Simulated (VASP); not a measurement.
# Ca15S16 (a cell with a defect): single point with PBE

Ca15S16 (a cell with a defect):

```
Ca S
1.0
    -5.71180    5.71180    5.71180
     5.71180   -5.71180    5.71180
     5.71180    5.71180   -5.71180
Ca S
15 16
Cartesian
  5.7118 2.8867 2.8251
  0.0000 5.7118 0.0000
  -2.8251 2.8251 5.7118
  0.0000 2.8251 2.8867
  2.8867 5.7118 2.8251
  2.8251 2.8251 5.7118
  0.0000 0.0000 0.0000
  -2.8867 5.7118 2.8251
  5.7118 2.8867 -2.8251
  5.7118 0.0000 0.0000
  2.8251 -2.8251 5.7118
  5.7118 -2.8867 2.8251
  2.8867 5.7118 -2.8251
  2.8867 2.8867 0.0000
  2.8251 0.0000 2.8867
  2.9455 0.0000 5.7118
  -2.8559 2.8559 2.8559
  2.7663 5.7118 0.0000
  0.0000 2.9455 5.7118
  2.8559 2.8559 2.8559
  0.0000 0.0000 8.6573
  0.0000 8.5677 0.0000
  2.8559 0.0000 0.0000
  0.0000 5.7118 2.8559
  2.8559 -2.8559 2.8559
  8.5677 0.0000 0.0000
  0.0000 2.8559 0.0000
  2.8559 2.8559 -2.8559
  0.0000 0.0000 2.7663
  5.7118 2.7663 0.0000
  5.7118 0.0000 2.8559
```

This cell differs from its parent crystal: atoms taken out, then relaxed in part.

| Item | Value |
| --- | --- |
| Program | VASP 6.6.1 |
| Task | single point |
| Functional | PBE |
| Potentials or basis | VASP PAW PBE potentials, release 64 (Ca_sv, S) |
| Cutoff | 400 eV |
| k mesh | 2 × 2 × 2, shifted |
| Occupations | gaussian, width 0.01 eV |
| Spin | collinear spin |

```yaml
Pressure: 0.1 GPa
Largest_force: 0.025 eV/Å
Band_gap_on_the_k_mesh: 0.12 eV
Net_moment: 2.00 μB per cell
Site_moments: Ca -0.00, +0.00 (each value once); S +0.12, +0.03, +0.07 (each value once) μB
Valence_electrons_inside_the_program's_atomic_spheres: Ca 8.12, 8.15 (each value once); S 3.76, 3.78, 3.77 (each value once)
```

Forces on the atoms (eV/Å):
```
Ca   0.000  0.005 -0.005
Ca   0.000  0.000  0.000
Ca   0.005 -0.005  0.000
Ca   0.000 -0.005  0.005
Ca   0.005  0.000 -0.005
Ca  -0.005 -0.005  0.000
Ca   0.000  0.000  0.000
Ca  -0.005  0.000 -0.005
Ca   0.000  0.005  0.005
Ca   0.000  0.000  0.000
Ca  -0.005  0.005  0.000
Ca   0.000 -0.005 -0.005
Ca   0.005  0.000  0.005
Ca   0.005  0.005  0.000
Ca  -0.005  0.000  0.005
S   -0.025  0.000  0.000
S    0.000  0.000  0.000
S    0.025  0.000  0.000
S    0.000 -0.025  0.000
S    0.000  0.000  0.000
S    0.000  0.000 -0.025
S    0.000  0.000  0.000
S    0.000  0.000  0.000
S    0.000  0.000  0.000
S    0.000  0.000  0.000
S    0.000  0.000  0.000
S    0.000  0.000  0.000
S    0.000  0.000  0.000
S    0.000  0.000  0.025
S    0.000  0.025  0.000
S    0.000  0.000  0.000
```

Levels at points of the mesh, in eV from the valence-band top:
Spin up:
```csv
k point,band 121,band 122,band 123,band 124,band 125,band 126,band 127,band 128
"(0.25, 0.25, 0.25)",-0.47,-0.47,-0.06,-0.06,4.04,4.04,4.09,4.09
```
Spin down:
```tsv
k point	band 119	band 120	band 121	band 122	band 123	band 124	band 125	band 126
(0.25, 0.25, 0.25)	-0.42	-0.34	-0.34	-0.34	0.16	0.16	4.05	4.05
```

Wall time 16 min on 1 thread of Oxide Virtual Turin-like Processor, with other jobs on the host, peak memory 1 GiB.

Caveat: the cell differs from its parent crystal (atoms taken out, then relaxed in part).
